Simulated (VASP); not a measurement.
# ZrC (Fm-3m) in VASP: a series of runs

The runs below take ZrC through single point, with PBE+D3(BJ).

Program: VASP 6.6.1. These are calculated values, not measurements. Logs are shortened: lines on timing, memory, paths and dates and some standing lists are left out, and cuts for length are marked.

**1. The cell of the first run**

The structure is cubic, space group Fm-3m (No. 225). Conventional cell: a = 4.670 Å, b = 4.670 Å, c = 4.670 Å, α = 90.00°, β = 90.00°, γ = 90.00°. Within 3.1 Å of Zr (site symmetry m-3m) lie 6 C at 2.33 Å. C (site symmetry m-3m) has 6 Zr at 2.33 Å within 3.1 Å.

**2. Single point, PBE+D3(BJ)**

Input file INCAR:

```
SYSTEM = ZrC
PREC     = Accurate       ! precision mode
ENCUT    = 600            ! plane-wave cutoff, eV
EDIFF    = 1E-6           ! SCF threshold, eV
ISMEAR   = 0              ! smearing method
SIGMA    = 0.1            ! smearing width, eV
LREAL    = .False.        ! projectors in reciprocal space
LASPH    = .True.         ! aspherical terms in the spheres
NELM     = 120            ! most SCF steps
ALGO     = Normal         ! electronic algorithm
ISIF     = 2              ! what is computed and relaxed
LWAVE    = .False.        ! write WAVECAR
LCHARG   = .True.         ! write CHGCAR
GGA      = PE             ! functional
IVDW     = 12             ! dispersion correction
LELF     = .True.         ! ELF
LVHAR    = .True.       
NBANDS   = 15             ! bands
GGA_COMPAT= .False.
```

Input file KPOINTS:

```
Automatic mesh
0
Gamma
  6 6 6
  0 0 0
```

Input file POSCAR:

```
ZrC
1.0
    0.0000000000      2.3350000000      2.3350000000
    2.3350000000      0.0000000000      2.3350000000
    2.3350000000      2.3350000000      0.0000000000
Zr C
1 1
Direct
    0.0000000000      0.0000000000      0.0000000000
    0.5000000000      0.5000000000      0.5000000000
```

Potentials or basis: VASP PAW PBE potentials, release 64 (Zr_sv, C).

Started as:

```
$ cat potpaw_PBE.64/Zr_sv/POTCAR potpaw_PBE.64/C/POTCAR > POTCAR
$ mpirun -np 1 vasp_std > vasp.out
```

OUTCAR:

```text
SYSTEM = ZrC
   PREC = Accurate
   ENCUT = 600
   EDIFF = 1E-6
   ISMEAR = 0
   LREAL = .False.
   LASPH = .True.
   NELM = 120
   ISIF = 2
   GGA = PE
   IVDW = 12
 IVDW          = 12

 ion  position               nearest neighbor table
   1  0.000  0.000  0.000-   2 2.33   2 2.33   2 2.33   2 2.33   2 2.33   2 2.33
   2  0.500  0.500  0.500-   1 2.33   1 2.33   1 2.33   1 2.33   1 2.33   1 2.33

  LATTYP: Found a face centered cubic cell.
 ALAT       =     4.6700000000

  Lattice vectors:

 A1 = (   0.0000000000,   2.3350000000,   2.3350000000)
 A2 = (   2.3350000000,   0.0000000000,   2.3350000000)
 A3 = (   2.3350000000,   2.3350000000,   0.0000000000)

Analysis of symmetry for initial positions (statically):
=====================================================================
 Subroutine PRICEL returns:
 Original cell was already a primitive cell.

 Routine SETGRP: Setting up the symmetry group for a
 face centered cubic supercell.

 Subroutine GETGRP returns: Found 48 space group operations
 (whereof 48 operations were pure point group operations)
 out of a pool of 48 trial point group operations.

The static configuration has the point symmetry O_h .

Analysis of symmetry for dynamics (positions and initial velocities):
=====================================================================
 Subroutine PRICEL returns:
 Original cell was already a primitive cell.

 Routine SETGRP: Setting up the symmetry group for a
 face centered cubic supercell.

 Subroutine GETGRP returns: Found 48 space group operations
 (whereof 48 operations were pure point group operations)
 out of a pool of 48 trial point group operations.

The dynamic configuration has the point symmetry O_h .

 Subroutine INISYM returns: Found 48 space group operations
 (whereof 48 operations are pure point group operations),
 and found     1 'primitive' translations

----------------------------------------------------------------------------------------

                                     Primitive cell

  volume of cell :      25.4619

  direct lattice vectors                    reciprocal lattice vectors
     0.000000000  2.335000000  2.335000000    -0.214132762  0.214132762  0.214132762
     2.335000000  0.000000000  2.335000000     0.214132762 -0.214132762  0.214132762
     2.335000000  2.335000000  0.000000000     0.214132762  0.214132762 -0.214132762

  length of vectors
     3.302188668  3.302188668  3.302188668     0.370888824  0.370888824  0.370888824

  position of ions in fractional coordinates (direct lattice)
     0.000000000  0.000000000  0.000000000
     0.500000000  0.500000000  0.500000000

  ion indices of the primitive-cell ions
   primitive index   ion index
[... 79 lines left out ...]
   EFERMI =   0.00;   METHOD = LEGACY
   ISMEAR =     0;   SIGMA  =   0.10  broadening in eV -4-tet -1-fermi 0-gaus
   EFERMI_NEDOS =   21; number of points for ismear=-14 and -15
   IALGO  =     38    algorithm
   IMIX   =      4    mixing-type and parameters
     AMIX     =   0.40;   BMIX     =  1.00
     AMIX_MAG =   1.60;   BMIX_MAG =  1.00
  volume/ion in A,a.u.               =      12.73        85.91
  Fermi-wavevector in a.u.,A,eV,Ry     =   1.402226  2.649822 26.752280  1.966237
  Thomas-Fermi vector in A             =   2.525009
   LORBIT       =      0    0 simple, 1 ext, 2 COOP (PROOUT), +10 PAW based schemes
   GGA     = PE    functional components
   LHFCALC =     F    Hartree Fock is set to
   AEXX    =    0.0000 exact exchange contribution
   IVDW    =    12    specifies the selected vdW correction
   LEPSILON=     F    determine dielectric tensor
   LRPA    =     F    only Hartree local field effects (RPA)
 non-spin polarized calculation
 Gauss-broadening in eV      SIGMA  =   0.10
  energy-cutoff  :      600.00
  volume of cell :       25.46
 maximum number of plane-waves:       869
 NGX is ok and might be reduce to    28
   NGX = 13   NGY = 13   NGZ = 13

 number of electron      16.0000000 magnetization

 Free energy of the ion-electron system (eV)
  ---------------------------------------------------
  ext. energy  EPLUGINS =         0.00000000
  ---------------------------------------------------
  free energy    TOTEN  =       -19.44056573 eV

  energy without entropy =      -19.44009572  energy(sigma->0) =      -19.44033073

 E-fermi :   9.7768     XC(G=0): -12.2284

 val. band max:        9.5974411092   @ k =   0.1667   0.1667   0.0000
 cond. band min:       9.9295491070   @ k =   0.5000   0.5000   0.0000
 fundamental gap:      0.3321079979
 Fermi energy:         9.7767927586

 k-point     1 :       0.0000    0.0000    0.0000
  band No.  band energies     occupation
      1     -38.1968      2.00000
      2     -15.8939      2.00000
      3     -15.8939      2.00000
      4     -15.8939      2.00000
      5      -1.5274      2.00000
      6      10.7917      0.00000
      7      10.7917      0.00000
      8      10.7917      0.00000
      9      10.9370      0.00000
     10      10.9370      0.00000
     11      10.9370      0.00000
     12      12.7060      0.00000
     13      12.7060      0.00000
     14      17.3789      0.00000
[... 257 lines left out ...]
      2     -16.5605      2.00000
      3     -16.3206      2.00000
      4     -16.2163      2.00000
      5       0.1401      2.00000
      6       7.5537      2.00000
      7       7.5966      2.00000
      8       7.7417      2.00000
      9      11.7175      0.00000
     10      14.5305      0.00000
     11      15.6480      0.00000
     12      16.2717      0.00000
     13      17.6832      0.00000
     14      22.5383      0.00000
     15      22.5438      0.00000

------------------------ aborting loop because EDIFF is reached ----------------------------------------

 Edisp (eV)   -0.81581

 E8    (eV) :    -0.3774

  FORCE on cell =-STRESS in cart. coord.  units (eV):
  Direction    XX          YY          ZZ          XY          YZ          ZX
  --------------------------------------------------------------------------------------
  -------------------------------------------------------------------------------------
  Total       0.11504     0.11504     0.11504     0.00000    -0.00000     0.00000
  in kB       7.23907     7.23907     7.23907     0.00000    -0.00000     0.00000
  external pressure =        7.24 kB  Pullay stress =        0.00 kB

 VOLUME and BASIS-vectors are now :
 -----------------------------------------------------------------------------
  energy-cutoff  :      600.00
  volume of cell :       25.46
      direct lattice vectors                 reciprocal lattice vectors
     0.000000000  2.335000000  2.335000000    -0.214132762  0.214132762  0.214132762
     2.335000000  0.000000000  2.335000000     0.214132762 -0.214132762  0.214132762
     2.335000000  2.335000000  0.000000000     0.214132762  0.214132762 -0.214132762

 POSITION                                       TOTAL-FORCE (eV/Angst)
 -----------------------------------------------------------------------------------
      0.00000      0.00000      0.00000         0.000000     -0.000000      0.000000
      2.33500      2.33500      2.33500        -0.000000      0.000000     -0.000000
 -----------------------------------------------------------------------------------
    total drift:                                0.000000      0.000000      0.000000

  FREE ENERGIE OF THE ION-ELECTRON SYSTEM (eV)
  ---------------------------------------------------
  free  energy   TOTEN  =       -20.2563734895 eV

  energy  without entropy=      -20.2559034828  energy(sigma->0) =      -20.25613849
```

OSZICAR:

```text
N       E                     dE             d eps       ncg     rms          rms(c)
DAV:   1     0.116362117203E+03    0.11636E+03   -0.94954E+03   480   0.121E+03
DAV:   2    -0.177510886674E+02   -0.13411E+03   -0.12598E+03   599   0.306E+02
DAV:   3    -0.227688552808E+02   -0.50178E+01   -0.49783E+01   686   0.530E+01
DAV:   4    -0.228815205595E+02   -0.11267E+00   -0.11260E+00   625   0.737E+00
DAV:   5    -0.228828071661E+02   -0.12866E-02   -0.12866E-02   664   0.610E-01    0.212E+01
DAV:   6    -0.195570438288E+02    0.33258E+01   -0.63971E+00   543   0.228E+01    0.744E+00
DAV:   7    -0.194544534194E+02    0.10259E+00   -0.55895E-01   537   0.593E+00    0.651E+00
DAV:   8    -0.194632159723E+02   -0.87626E-02   -0.25474E-01   593   0.434E+00    0.506E+00
DAV:   9    -0.194407143785E+02    0.22502E-01   -0.43948E-02   522   0.179E+00    0.515E-01
DAV:  10    -0.194405900061E+02    0.12437E-03   -0.26471E-03   611   0.457E-01    0.926E-02
DAV:  11    -0.194405701933E+02    0.19813E-04   -0.66334E-05   571   0.785E-02    0.533E-02
DAV:  12    -0.194405656113E+02    0.45820E-05   -0.42344E-06   565   0.194E-02    0.333E-03
DAV:  13    -0.194405657305E+02   -0.11915E-06   -0.73520E-08   352   0.303E-03
   1 F= -.20256373E+02 E0= -.20256138E+02  d E =-.470007E-03
```

stdout:

```text
POSCAR found type information on POSCAR ZrC
 POSCAR found :  2 types and       2 ions
 scaLAPACK will be used
 LDA part: xc-table for (Slater+PW92), standard interpolation
 POSCAR, INCAR and KPOINTS ok, starting setup
 FFT: planning ... GRIDC
 FFT: planning ... GRID_SOFT
 FFT: planning ... GRID
 WAVECAR not read
 entering main loop
```

Wall time 12 s (1 thread of Intel Xeon Platinum 8375C at 2.90GHz (Ice Lake), shared host); peak memory 0.16 GiB.

Results:

* Free energy: -20.2564 eV
* Pressure: 0.7 GPa
* Band gap on the k mesh: zero (bands 8 and 9 overlap by 1.20 eV)
* Dispersion energy per atom: -0.408 eV

Caveat: the k points lie up to 0.39 Å⁻¹ apart, too coarse for converged energies and pressures of a metal.

**3. Single point, PBE+D3(BJ)**

This run uses another cell than the first one, of 12.76 Å³/atom.

Input file INCAR:

```
ALGO     = Normal         # electronic algorithm
EDIFF    = 1E-6           # SCF threshold, eV
ENCUT    = 600            # plane-wave cutoff, eV
GGA      = PE             # functional
GGA_COMPAT= F            
ISIF     = 2              # what is computed and relaxed
ISMEAR   = 0              # smearing method
IVDW     = 12             # dispersion correction
LASPH    = T              # aspherical terms in the spheres
LCHARG   = T              # write CHGCAR
LELF     = T              # ELF
LREAL    = F              # projectors in reciprocal space
LVHAR    = T            
LWAVE    = F              # write WAVECAR
NBANDS   = 15             # bands
NELM     = 120            # most SCF steps
PREC     = Accurate       # precision mode
SIGMA    = 0.1            # smearing width, eV
```

Input file KPOINTS:

```
k-points
0
Gamma
  16 16 16
```

Input file POSCAR:

```
ZrC
1.0
    0.0000000000      2.3366045870      2.3366045870
    2.3366045870      0.0000000000      2.3366045870
    2.3366045870      2.3366045870      0.0000000000
Zr C
1 1
Direct
    0.0000000000      0.0000000000      0.0000000000
    0.5000000000      0.5000000000      0.5000000000
```

Potentials or basis: VASP PAW PBE potentials, release 64 (Zr_sv, C).

Started as:

```
$ cat potpaw_PBE.64/Zr_sv/POTCAR potpaw_PBE.64/C/POTCAR > POTCAR
$ mpirun -np 1 vasp_std > vasp.out
```

OUTCAR:

```text
EDIFF = 1E-6
   ENCUT = 600
   GGA = PE
   ISIF = 2
   ISMEAR = 0
   IVDW = 12
   LASPH = T
   LREAL = F
   NELM = 120
   PREC = Accurate
 IVDW          = 12

 ion  position               nearest neighbor table
   1  0.000  0.000  0.000-   2 2.34   2 2.34   2 2.34   2 2.34   2 2.34   2 2.34
   2  0.500  0.500  0.500-   1 2.34   1 2.34   1 2.34   1 2.34   1 2.34   1 2.34

  LATTYP: Found a face centered cubic cell.
 ALAT       =     4.6732091740

  Lattice vectors:

 A1 = (   0.0000000000,   2.3366045870,   2.3366045870)
 A2 = (   2.3366045870,   0.0000000000,   2.3366045870)
 A3 = (   2.3366045870,   2.3366045870,   0.0000000000)

Analysis of symmetry for initial positions (statically):
=====================================================================
 Subroutine PRICEL returns:
 Original cell was already a primitive cell.

 Routine SETGRP: Setting up the symmetry group for a
 face centered cubic supercell.

 Subroutine GETGRP returns: Found 48 space group operations
 (whereof 48 operations were pure point group operations)
 out of a pool of 48 trial point group operations.

The static configuration has the point symmetry O_h .

Analysis of symmetry for dynamics (positions and initial velocities):
=====================================================================
 Subroutine PRICEL returns:
 Original cell was already a primitive cell.

 Routine SETGRP: Setting up the symmetry group for a
 face centered cubic supercell.

 Subroutine GETGRP returns: Found 48 space group operations
 (whereof 48 operations were pure point group operations)
 out of a pool of 48 trial point group operations.

The dynamic configuration has the point symmetry O_h .

 Subroutine INISYM returns: Found 48 space group operations
 (whereof 48 operations are pure point group operations),
 and found     1 'primitive' translations

----------------------------------------------------------------------------------------

                                     Primitive cell

[... 120 lines left out ...]
   LRPA    =     F    only Hartree local field effects (RPA)
 non-spin polarized calculation
 Gauss-broadening in eV      SIGMA  =   0.10
  energy-cutoff  :      600.00
  volume of cell :       25.51
 maximum number of plane-waves:       881
   NGX = 13   NGY = 13   NGZ = 13

 number of electron      16.0000000 magnetization

 Free energy of the ion-electron system (eV)
  ---------------------------------------------------
  ext. energy  EPLUGINS =         0.00000000
  ---------------------------------------------------
  free energy    TOTEN  =       -19.45250692 eV

  energy without entropy =      -19.45069720  energy(sigma->0) =      -19.45160206

 E-fermi :   9.8027     XC(G=0): -12.2196

 val. band max:        9.7867886510   @ k =   0.3125   0.2500   0.0000
 cond. band min:       9.8260634617   @ k =   0.4375   0.4375   0.0000
 fundamental gap:      0.0392748108
 Fermi energy:         9.8027017133

 k-point     1 :       0.0000    0.0000    0.0000
  band No.  band energies     occupation
      1     -38.2234      2.00000
      2     -15.9223      2.00000
      3     -15.9223      2.00000
      4     -15.9223      2.00000
      5      -1.5540      2.00000
      6      10.7528      0.00000
      7      10.7528      0.00000
      8      10.7528      0.00000
      9      10.9148      0.00000
     10      10.9148      0.00000
     11      10.9148      0.00000
     12      12.6777      0.00000
     13      12.6777      0.00000
     14      17.3224      0.00000
[... 401 lines left out ...]
      2     -16.0116      2.00000
      3     -15.9459      2.00000
      4     -15.9240      2.00000
      5      -1.3139      2.00000
      6       9.4116      2.00000
      7       9.6208      1.98990
      8       9.7697      1.35905
      9      11.0606      0.00000
     10      11.6962      0.00000
     11      11.7735      0.00000
     12      13.3141      0.00000
     13      14.1822      0.00000
     14      17.8263      0.00000
     15      20.9617      0.00000

 [... further k-points ...]

------------------------ aborting loop because EDIFF is reached ----------------------------------------

 Edisp (eV)   -0.81405

 E8    (eV) :    -0.3765

  FORCE on cell =-STRESS in cart. coord.  units (eV):
  Direction    XX          YY          ZZ          XY          YZ          ZX
  --------------------------------------------------------------------------------------
  -------------------------------------------------------------------------------------
  Total       0.01748     0.01748     0.01748     0.00000    -0.00000    -0.00000
  in kB       1.09777     1.09777     1.09777     0.00000    -0.00000    -0.00000
  external pressure =        1.10 kB  Pullay stress =        0.00 kB

 VOLUME and BASIS-vectors are now :
 -----------------------------------------------------------------------------
  energy-cutoff  :      600.00
  volume of cell :       25.51
      direct lattice vectors                 reciprocal lattice vectors
     0.000000000  2.336604587  2.336604587    -0.213985714  0.213985714  0.213985714
     2.336604587  0.000000000  2.336604587     0.213985714 -0.213985714  0.213985714
     2.336604587  2.336604587  0.000000000     0.213985714  0.213985714 -0.213985714

 POSITION                                       TOTAL-FORCE (eV/Angst)
 -----------------------------------------------------------------------------------
      0.00000      0.00000      0.00000         0.000000      0.000000      0.000000
      2.33660      2.33660      2.33660        -0.000000     -0.000000     -0.000000
 -----------------------------------------------------------------------------------
    total drift:                                0.000000      0.000000      0.000000

  FREE ENERGIE OF THE ION-ELECTRON SYSTEM (eV)
  ---------------------------------------------------
  free  energy   TOTEN  =       -20.2665611027 eV

  energy  without entropy=      -20.2647513894  energy(sigma->0) =      -20.26565625
```

stdout:

```text
POSCAR found type information on POSCAR ZrC
 POSCAR found :  2 types and       2 ions
 scaLAPACK will be used
 LDA part: xc-table for (Slater+PW92), standard interpolation
 POSCAR, INCAR and KPOINTS ok, starting setup
 FFT: planning ... GRIDC
 FFT: planning ... GRID_SOFT
 FFT: planning ... GRID
 WAVECAR not read
 entering main loop
```

Run time: 88 s. Hardware: 1 thread of Intel Xeon Platinum 8375C at 2.90GHz (Ice Lake), shared host; peak memory 0.22 GiB.

Results:

```yaml
Free_energy: -20.2666 eV
Pressure: 0.1 GPa
Band_gap_on_the_k_mesh: zero (bands 8 and 9 overlap by 1.31 eV)
Dispersion_energy_per_atom: -0.407 eV
```
